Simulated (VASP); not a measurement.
Crystal: Ti3Nb.

```
Ti Nb
1.0
     4.13343    0.00000    0.00000
     0.00000    4.13343    0.00000
     0.00000    0.00000    4.13343
Ti Nb
3 1
Direct
  0.00000 0.50000 0.50000
  0.50000 0.00000 0.50000
  0.50000 0.50000 0.00000
  0.00000 0.00000 0.00000
```

* Program: VASP 6.6.1
* Task: relaxation of volume and atoms at fixed shape
* Functional: PBEsol
* Potentials or basis: VASP PAW PBE potentials, release 64 (Ti_sv, Nb_sv)
* Cutoff: 500 eV
* k mesh: 6 × 6 × 6
* Occupations: gaussian, width 0.1 eV
* Spin: no spin polarisation

At the start: pressure -5.4 GPa; volume 17.66 Å³/atom.

Where does the relaxation end?

Over 3 steps the energy falls by 13.2 meV/atom and the volume is 16.90 Å³/atom (-4.3 %); space group Pm-3m (No. 221, to 0.1 Å) before and after.

The path:
```tsv
step	energy change (eV)	largest force (eV/Å)	pressure (GPa)	volume (Å³)
1	0.0000	0.0000	-5.39	70.62
2	0.0006	0.0000	6.18	64.72
3	-0.0529	0.0000	-0.05	67.60
```

Final structure:
```
Ti Nb
1.0
     4.07372    0.00000    0.00000
     0.00000    4.07372    0.00000
     0.00000    0.00000    4.07372
Ti Nb
3 1
Direct
  0.00000 0.50000 0.50000
  0.50000 0.00000 0.50000
  0.50000 0.50000 0.00000
  0.00000 0.00000 0.00000
```

Caveat: the PAW data sets were made with another functional, which shifts forces and pressure a little.

The PBEsol cell relaxation behind this (4 atoms in its input) took 3.6 min of wall time on one MPI rank of Intel Xeon 8481C. Command: `mpirun -np 1 vasp_std > vasp.out`. The host was shared with other jobs, which can slow a run.
